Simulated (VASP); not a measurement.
# SiW2 (P4/mmm) in VASP: further runs

Runs on SiW2. Level: PBE. Tasks: single point.

All numbers are computed with VASP 6.6.1; they aren't measurements. Logs are shortened: lines on timing, memory, paths and dates and some standing lists are left out, and cuts for length are marked.

### 1 The cell of the first run

Symmetry: P4/mmm, No. 123, tetragonal system. Conventional cell: a = 4.788 Å, b = 4.788 Å, c = 2.587 Å, α = 90.00°, β = 90.00°, γ = 90.00°. Within 3.2 Å of Si (site symmetry 4/mmm) lie 4 W at 2.39 Å and 2 Si at 2.59 Å. W (site symmetry mmm) has 2 Si at 2.39 Å and 2 W at 2.59 Å within 3.2 Å.

The cell was generated, and may not be a known phase.

### 2 Single point, PBE

INCAR reads:

```
PREC = Accurate ; ENCUT = 500
EDIFF = 1E-6 ; ISMEAR = 0
SIGMA = 0.2 ; LREAL = False
LASPH = True ; NELM = 120
ALGO = Normal ; ISIF = 2
LWAVE = False ; LCHARG = False
GGA = PE ; NBANDS = 23
GGA_COMPAT = False
```

KPOINTS reads:

```
Automatic mesh
0
Gamma
  5 5 8
```

POSCAR reads:

```
SiW2
1.0
    4.7881439961      0.0000000000      0.0000000000
    0.0000000000      4.7881439961      0.0000000000
    0.0000000000      0.0000000000      2.5868976238
Si W
1 2
Direct
    0.5000000000      0.5000000000      0.0000000000
    0.0000000000      0.5000000000      0.0000000000
    0.5000000000      0.0000000000      0.0000000000
```

Potentials or basis: VASP PAW PBE potentials, release 64 (Si, W_sv).

The run is started by

```
> cat potpaw_PBE.64/Si/POTCAR potpaw_PBE.64/W_sv/POTCAR > POTCAR
> mpirun -np 1 vasp_std > vasp.out
```

OUTCAR:

```text
PREC = Accurate
   ENCUT = 500
   EDIFF = 1E-6
   ISMEAR = 0
   LREAL = False
   LASPH = True
   NELM = 120
   ISIF = 2
   GGA = PE

 ion  position               nearest neighbor table
   1  0.500  0.500  0.000-   2 2.39   3 2.39   3 2.39   2 2.39
   2  0.000  0.500  0.000-   1 2.39   1 2.39   3 3.39   3 3.39   3 3.39   3 3.39
   3  0.500  0.000  0.000-   1 2.39   1 2.39   2 3.39   2 3.39   2 3.39   2 3.39

  LATTYP: Found a simple tetragonal cell.
 ALAT       =     4.7881439961
 C/A-ratio  =     0.5402714759

  Lattice vectors:

 A1 = (   4.7881439961,   0.0000000000,   0.0000000000)
 A2 = (   0.0000000000,   4.7881439961,   0.0000000000)
 A3 = (   0.0000000000,   0.0000000000,   2.5868976238)

Analysis of symmetry for initial positions (statically):
=====================================================================
 Subroutine PRICEL returns:
 Original cell was already a primitive cell.

 Routine SETGRP: Setting up the symmetry group for a
 simple tetragonal supercell.

 Subroutine GETGRP returns: Found 16 space group operations
 (whereof 16 operations were pure point group operations)
 out of a pool of 16 trial point group operations.

The static configuration has the point symmetry D_4h.

Analysis of symmetry for dynamics (positions and initial velocities):
=====================================================================
 Subroutine PRICEL returns:
 Original cell was already a primitive cell.

 Routine SETGRP: Setting up the symmetry group for a
 simple tetragonal supercell.

 Subroutine GETGRP returns: Found 16 space group operations
 (whereof 16 operations were pure point group operations)
 out of a pool of 16 trial point group operations.

The dynamic configuration has the point symmetry D_4h.

 Subroutine INISYM returns: Found 16 space group operations
 (whereof 16 operations are pure point group operations),
 and found     1 'primitive' translations

----------------------------------------------------------------------------------------

                                     Primitive cell

  volume of cell :      59.3081

  direct lattice vectors                    reciprocal lattice vectors
     4.788143996  0.000000000  0.000000000     0.208849191  0.000000000  0.000000000
     0.000000000  4.788143996  0.000000000     0.000000000  0.208849191  0.000000000
     0.000000000  0.000000000  2.586897624     0.000000000  0.000000000  0.386563423

  length of vectors
     4.788143996  4.788143996  2.586897624     0.208849191  0.208849191  0.386563423

  position of ions in fractional coordinates (direct lattice)
     0.500000000  0.500000000  0.000000000
     0.000000000  0.500000000  0.000000000
     0.500000000  0.000000000  0.000000000

  ion indices of the primitive-cell ions
   primitive index   ion index
                 1           1
                 2           2
                 3           3

----------------------------------------------------------------------------------------

 KPOINTS: Automatic mesh

Automatic generation of k-mesh.
 Grid dimensions read from file:
 generate k-points for:    5    5    8

 Generating k-lattice:

  Cartesian coordinates                     Fractional coordinates (reciprocal lattice)
     0.041769838  0.000000000  0.000000000     0.200000000  0.000000000  0.000000000
     0.000000000  0.041769838  0.000000000     0.000000000  0.200000000  0.000000000
     0.000000000  0.000000000  0.048320428     0.000000000  0.000000000  0.125000000

  Length of vectors
     0.041769838  0.041769838  0.048320428

  Shift w.r.t. Gamma in fractional coordinates (k-lattice)
     0.000000000  0.000000000  0.000000000

 Subroutine IBZKPT returns following result:
 ===========================================

 Found     30 irreducible k-points:

 Following reciprocal coordinates:
            Coordinates               Weight
  0.000000  0.000000  0.000000      1.000000
  0.200000  0.000000  0.000000      4.000000
  0.400000  0.000000  0.000000      4.000000
  0.200000  0.200000  0.000000      4.000000
  0.400000  0.200000  0.000000      8.000000
  0.400000  0.400000  0.000000      4.000000
[... 16 lines left out ...]
  0.400000  0.200000  0.375000     16.000000
  0.400000  0.400000  0.375000      8.000000
 [... further k-points ...]
   k-points           NKPTS =     30   k-points in BZ     NKDIM =     30   number of bands    NBANDS=     23
   number of dos      NEDOS =    301   number of ions     NIONS =      3
   total plane-waves  NPLWV =  25920
   dimension x,y,z NGX =    36 NGY =   36 NGZ =   20
   dimension x,y,z NGXF=    72 NGYF=   72 NGZF=   40
   ions per type =               1   2
   NGX,Y,Z   is equivalent  to a cutoff of  12.50, 12.50, 12.85 a.u.
   NGXF,Y,Z  is equivalent  to a cutoff of  25.00, 25.00, 25.71 a.u.
 SYSTEM =  unknown system
   PREC   = accura    normal or accurate (medium, high low for compatibility)
   ISTART =      0    job   : 0-new  1-cont  2-samecut
   ICHARG =      2    charge: 1-file 2-atom 10-const
   ISPIN  =      1    spin polarized calculation?
   LNONCOLLINEAR =      F non collinear calculations
   LSORBIT =      F    spin-orbit coupling
   LASPH  =      T    aspherical Exc in radial PAW
   ENCUT  =  500.0 eV  36.75 Ry    6.06 a.u.   8.73  8.73  4.72*2*pi/ulx,y,z
   NELM   =    120;   NELMIN=  2; NELMDL= -5     # of ELM steps
   EDIFF  = 0.1E-05   stopping-criterion for ELM
   LREAL  =      F    real-space projection
   EDIFFG = 0.1E-04   stopping-criterion for IOM
   NSW    =      0    number of steps for IOM
   IBRION =     -1    ionic relax: 0-MD 1-quasi-New 2-CG
   NFREE  =      0    steps in history (QN), initial steepest desc. (CG)
   ISIF   =      2    stress and relaxation
   ISYM   =      2    0-nonsym 1-usesym 2-fastsym
   POTIM  = 0.5000    time-step for ionic-motion
   TEBEG  =    0.0;   TEEND  =   0.0 temperature during run
   PSTRESS=    0.0 pullay stress
   NELECT =      32.0000    total number of electrons
   NUPDOWN=      -1.0000    fix difference up-down
   EMIN   =  10.00;   EMAX   =-10.00  energy-range for DOS
   EFERMI =   0.00;   METHOD = LEGACY
   ISMEAR =     0;   SIGMA  =   0.20  broadening in eV -4-tet -1-fermi 0-gaus
   EFERMI_NEDOS =   21; number of points for ismear=-14 and -15
   IALGO  =     38    algorithm
   IMIX   =      4    mixing-type and parameters
     AMIX     =   0.40;   BMIX     =  1.00
     AMIX_MAG =   1.60;   BMIX_MAG =  1.00
  volume/ion in A,a.u.               =      19.77       133.41
  Fermi-wavevector in a.u.,A,eV,Ry     =   1.332765  2.518561 24.167522  1.776263
  Thomas-Fermi vector in A             =   2.461675
   LORBIT       =      0    0 simple, 1 ext, 2 COOP (PROOUT), +10 PAW based schemes
   GGA     = PE    functional components
   LHFCALC =     F    Hartree Fock is set to
   AEXX    =    0.0000 exact exchange contribution
   IVDW    =     0    specifies the selected vdW correction
   LEPSILON=     F    determine dielectric tensor
   LRPA    =     F    only Hartree local field effects (RPA)
 non-spin polarized calculation
 Gauss-broadening in eV      SIGMA  =   0.20
  energy-cutoff  :      500.00
  volume of cell :       59.31
 maximum number of plane-waves:      1538
 NGX is ok and might be reduce to    36

 number of electron      31.9999997 magnetization

 Free energy of the ion-electron system (eV)
  ---------------------------------------------------
  ext. energy  EPLUGINS =         0.00000000
  ---------------------------------------------------
  free energy    TOTEN  =       -26.13799441 eV

  energy without entropy =      -26.05514914  energy(sigma->0) =      -26.09657178

 E-fermi :   7.3529     XC(G=0): -11.3148

 val. band max:        7.3515264825   @ k =   0.2000   0.0000   0.1250
 cond. band min:       7.3750805203   @ k =   0.4000   0.4000   0.3750
 fundamental gap:      0.0235540378
 Fermi energy:         7.3528764507

 k-point     1 :       0.0000    0.0000    0.0000
  band No.  band energies     occupation
      1     -66.5671      2.00000
      2     -66.5604      2.00000
      3     -30.9405      2.00000
      4     -30.9405      2.00000
      5     -30.7638      2.00000
      6     -30.7638      2.00000
[... 15 lines left out ...]
     22      11.1069      0.00000
     23      11.1690      0.00000

 k-point     2 :       0.2000    0.0000    0.0000
  band No.  band energies     occupation
      1     -66.5665      2.00000
      2     -66.5610      2.00000
      3     -30.9369      2.00000
      4     -30.9350      2.00000
      5     -30.7699      2.00000
      6     -30.7694      2.00000
[... 15 lines left out ...]
     22      11.0567      0.00000
     23      12.1538      0.00000

 k-point     3 :       0.4000    0.0000    0.0000
  band No.  band energies     occupation
      1     -66.5648      2.00000
      2     -66.5627      2.00000
      3     -30.9306      2.00000
      4     -30.9252      2.00000
      5     -30.7805      2.00000
      6     -30.7794      2.00000
[... 15 lines left out ...]
     22      10.9624      0.00000
     23      13.5221      0.00000

 k-point     4 :       0.2000    0.2000    0.0000
  band No.  band energies     occupation
      1     -66.5660      2.00000
      2     -66.5615      2.00000
      3     -30.9583      2.00000
      4     -30.9079      2.00000
      5     -30.7939      2.00000
      6     -30.7536      2.00000
[... 15 lines left out ...]
     22      11.1446      0.00000
     23      11.1580      0.00000

 k-point     5 :       0.4000    0.2000    0.0000
  band No.  band energies     occupation
      1     -66.5646      2.00000
      2     -66.5629      2.00000
      3     -30.9694      2.00000
      4     -30.8869      2.00000
      5     -30.8128      2.00000
      6     -30.7485      2.00000
[... 434 lines left out ...]
 k-point    22 :       0.2000    0.2000    0.3750
  band No.  band energies     occupation
      1     -66.4667      2.00000
      2     -66.4626      2.00000
      3     -31.2192      2.00000
      4     -31.2035      2.00000
      5     -30.8105      2.00000
      6     -30.7656      2.00000
[... 15 lines left out ...]
     22      10.8740      0.00000
     23      13.4748      0.00000

 k-point    23 :       0.4000    0.2000    0.3750
  band No.  band energies     occupation
      1     -66.4654      2.00000
      2     -66.4638      2.00000
      3     -31.2143      2.00000
      4     -31.2083      2.00000
      5     -30.8205      2.00000
      6     -30.7470      2.00000
[... 15 lines left out ...]
     22      10.9182      0.00000
     23      14.0818      0.00000

 k-point    24 :       0.4000    0.4000    0.3750
  band No.  band energies     occupation
      1     -66.4649      2.00000
      2     -66.4643      2.00000
      3     -31.2124      2.00000
      4     -31.2101      2.00000
      5     -30.8435      2.00000
      6     -30.7246      2.00000
[... 15 lines left out ...]
     22      10.4819      0.00000
     23      12.2140      0.00000

 [... further k-points ...]

------------------------ aborting loop because EDIFF is reached ----------------------------------------

  FORCE on cell =-STRESS in cart. coord.  units (eV):
  Direction    XX          YY          ZZ          XY          YZ          ZX
  --------------------------------------------------------------------------------------
  -------------------------------------------------------------------------------------
  Total       -0.0516308     -0.0516308     -0.0543983      0.0000000      0.0000000      0.0000000
  in kB       -1.3947807     -1.3947807     -1.4695442      0.0000000      0.0000000      0.0000000
  external PRESSURE =      -1.4197019 kB  Pullay stress =       0.0000000 kB

 VOLUME and BASIS-vectors are now :
 -----------------------------------------------------------------------------
  energy-cutoff  :      500.00
  volume of cell :       59.31
      direct lattice vectors                 reciprocal lattice vectors
     4.788143996  0.000000000  0.000000000     0.208849191  0.000000000  0.000000000
     0.000000000  4.788143996  0.000000000     0.000000000  0.208849191  0.000000000
     0.000000000  0.000000000  2.586897624     0.000000000  0.000000000  0.386563423

 POSITION                                       TOTAL-FORCE (eV/Angst)
 -----------------------------------------------------------------------------------
      2.39407      2.39407      0.00000         0.000000      0.000000      0.000000
      0.00000      2.39407      0.00000         0.000000      0.000000      0.000000
      2.39407      0.00000      0.00000         0.000000      0.000000      0.000000
 -----------------------------------------------------------------------------------
    total drift:                                0.000000     -0.000000     -0.000000

  FREE ENERGIE OF THE ION-ELECTRON SYSTEM (eV)
  ---------------------------------------------------
  free  energy   TOTEN  =       -26.1379944140 eV

  energy  without entropy=      -26.0551491397  energy(sigma->0) =      -26.09657178
```

It took 19 s on 1 thread of Intel Xeon 8481C, shared host; peak memory 0.18 GiB.

What came out:

```
Free energy            : -26.1380 eV
Pressure               : -0.1 GPa
Band gap on the k mesh : zero (bands 16 and 17 overlap by 0.82 eV)
```

Caveat: spin-orbit coupling is left out, which moves the levels of the heavy elements.

### 3 Single point, PBE

This run uses another cell than the first one, of 21.08 Å³/atom.

INCAR reads:

```
PREC = Accurate
ENCUT = 500
EDIFF = 1E-6
ISMEAR = 0
SIGMA = 0.2
LREAL = F
LASPH = T
NELM = 120
ALGO = Normal
ISIF = 2
LWAVE = F
LCHARG = F
GGA = PE
NBANDS = 23
GGA_COMPAT = F
```

KPOINTS reads:

```
regular mesh
0
Gamma
  5 5 6
```

POSCAR reads:

```
SiW2
1.0
    3.6322538055      0.0000000000      0.0000000000
    0.0000000000      3.6322538055      0.0000000000
    0.0000000000      0.0000000000      4.7939465682
Si W
1 2
Direct
    0.5000000000      0.5000000000      0.0000000000
    0.5000000000      0.5000000000      0.5000000000
    0.0000000000      0.0000000000      0.5000000000
```

Potentials or basis: VASP PAW PBE potentials, release 64 (Si, W_sv).

The run is started by

```
> cat potpaw_PBE.64/Si/POTCAR potpaw_PBE.64/W_sv/POTCAR > POTCAR
> mpirun -np 1 vasp_std > vasp.out
```

OUTCAR:

```text
PREC = Accurate
   ENCUT = 500
   EDIFF = 1E-6
   ISMEAR = 0
   LREAL = F
   LASPH = T
   NELM = 120
   ISIF = 2
   GGA = PE

 ion  position               nearest neighbor table
   1  0.500  0.500  0.000-   2 2.40   2 2.40
   2  0.500  0.500  0.500-   1 2.40   1 2.40   3 2.57   3 2.57   3 2.57   3 2.57
   3  0.000  0.000  0.500-   2 2.57   2 2.57   2 2.57   2 2.57

  LATTYP: Found a simple tetragonal cell.
[... 817 lines left out ...]

  FORCE on cell =-STRESS in cart. coord.  units (eV):
  Direction    XX          YY          ZZ          XY          YZ          ZX
  --------------------------------------------------------------------------------------
  -------------------------------------------------------------------------------------
  Total        0.1710110      0.1710110      0.0205117      0.0000000     -0.0000000      0.0000000
  in kB        4.3320051      4.3320051      0.5195972      0.0000000     -0.0000000      0.0000000
  external PRESSURE =       3.0612025 kB  Pullay stress =       0.0000000 kB

 VOLUME and BASIS-vectors are now :
 -----------------------------------------------------------------------------
  energy-cutoff  :      500.00
  volume of cell :       63.25
      direct lattice vectors                 reciprocal lattice vectors
     3.632253805  0.000000000  0.000000000     0.275311158  0.000000000  0.000000000
     0.000000000  3.632253805  0.000000000     0.000000000  0.275311158  0.000000000
     0.000000000  0.000000000  4.793946568     0.000000000  0.000000000  0.208596401

 POSITION                                       TOTAL-FORCE (eV/Angst)
 -----------------------------------------------------------------------------------
      1.81613      1.81613      0.00000         0.000000      0.000000      0.000000
      1.81613      1.81613      2.39697         0.000000      0.000000      0.000000
      0.00000      0.00000      2.39697         0.000000      0.000000      0.000000
 -----------------------------------------------------------------------------------
    total drift:                                0.000000      0.000000      0.000000

  FREE ENERGIE OF THE ION-ELECTRON SYSTEM (eV)
  ---------------------------------------------------
  free  energy   TOTEN  =       -26.9549633044 eV

  energy  without entropy=      -26.9189843489  energy(sigma->0) =      -26.93697383
```

OSZICAR:

```text
N       E                     dE             d eps       ncg     rms          rms(c)
DAV:   1     0.322948810204E+03    0.32295E+03   -0.18518E+04  1136   0.141E+03
DAV:   2    -0.167770262501E+02   -0.33973E+03   -0.32515E+03  1231   0.423E+02
DAV:   3    -0.283752889424E+02   -0.11598E+02   -0.11205E+02  1438   0.778E+01
DAV:   4    -0.285777146783E+02   -0.20243E+00   -0.20221E+00  1189   0.106E+01
DAV:   5    -0.285809200600E+02   -0.32054E-02   -0.32042E-02  1323   0.144E+00    0.255E+01
DAV:   6    -0.279553337773E+02    0.62559E+00   -0.52653E+00  1154   0.268E+01    0.136E+01
DAV:   7    -0.274373195191E+02    0.51801E+00   -0.39210E+00  1161   0.177E+01    0.818E+00
DAV:   8    -0.269582842421E+02    0.47904E+00   -0.71024E-01  1160   0.100E+01    0.128E+00
DAV:   9    -0.269554207511E+02    0.28635E-02   -0.65968E-02  1330   0.190E+00    0.437E-01
DAV:  10    -0.269550949068E+02    0.32584E-03   -0.30838E-03  1224   0.434E-01    0.106E-01
DAV:  11    -0.269549810349E+02    0.11387E-03   -0.47623E-04  1225   0.205E-01    0.723E-02
DAV:  12    -0.269549657393E+02    0.15296E-04   -0.49925E-05  1307   0.571E-02    0.195E-02
DAV:  13    -0.269549631565E+02    0.25828E-05   -0.76457E-06  1242   0.199E-02    0.290E-03
DAV:  14    -0.269549633044E+02   -0.14793E-06   -0.57596E-07   667   0.501E-03
   1 F= -.26954963E+02 E0= -.26936974E+02  d E =-.359790E-01
```

stdout:

```text
POSCAR found type information on POSCAR SiW
 POSCAR found :  2 types and       3 ions
 scaLAPACK will be used
 LDA part: xc-table for (Slater+PW92), standard interpolation
 POSCAR, INCAR and KPOINTS ok, starting setup
 FFT: planning ... GRIDC
 FFT: planning ... GRID_SOFT
 FFT: planning ... GRID
 WAVECAR not read
 entering main loop
```

It took 36 s on 1 thread of Intel Xeon 8481C, shared host; peak memory 0.18 GiB.

Results:

| Quantity | Value |
| --- | --- |
| Free energy | -26.9550 eV |
| Pressure | 0.3 GPa |
| Band gap on the k mesh | zero (bands 16 and 17 overlap by 1.24 eV) |

Levels at points of the mesh, in eV from the Fermi level:
```tsv
k point	band 12	band 13	band 14	band 15	band 16	band 17	band 18	band 19	band 20	band 21
(0.00, 0.00, 0.00)	-3.85	-1.64	-1.64	-1.55	0.03	1.77	1.77	2.96	3.10	3.10
(0.00, 0.00, 0.50)	-3.84	-3.70	-2.27	-2.27	0.95	2.69	2.69	4.64	5.04	5.04
```

Caveat: spin-orbit coupling is left out, which moves the levels of the heavy elements.

The gap in the log of VASP goes by the Fermi energy; the results here count the filled bands.